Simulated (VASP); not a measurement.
KBr:

```
K Br
1.0
     0.00000    3.68830    3.68830
     3.68830    0.00000    3.68830
     3.68830    3.68830    0.00000
K Br
1 1
Direct
  0.00000 0.00000 0.00000
  0.25000 0.25000 0.25000
```

Base run:

| Quantity | Value |
| --- | --- |
| Program | VASP 6.6.1 |
| Functional | LDA |
| Potentials or basis | VASP PAW LDA potentials, release 64 (K_sv, Br) |
| Cutoff | 520 eV |
| k mesh | 6 × 6 × 6 |
| Occupations | gaussian, width 0.01 eV |
| Spin | no spin polarisation |

Its results: band gap on the k mesh 3.99 eV (least direct gap 4.01 eV); pressure -1.0 GPa.

The run is repeated on the same cell with these changes: functional from LDA to PBE; potentials or basis from VASP PAW LDA potentials, release 64 (K_sv, Br) to VASP PAW PBE potentials, release 64 (K_sv, Br). What comes out?

Band gap on the k mesh 4.28 eV (least direct gap 4.30 eV); pressure 0.3 GPa.

Caveats: the structure was generated, so it needn't be the stable form of KBr.

A k mesh can miss the band edges.

Wall times with 2 atoms in the input: LDA single point, 28 s; PBE single point, 37 s. They ran on one MPI rank of Intel Xeon Platinum 8488C (Sapphire Rapids). The times give a sense of scale, and aren't a controlled comparison. The hosts were shared with other jobs, which can slow a run.
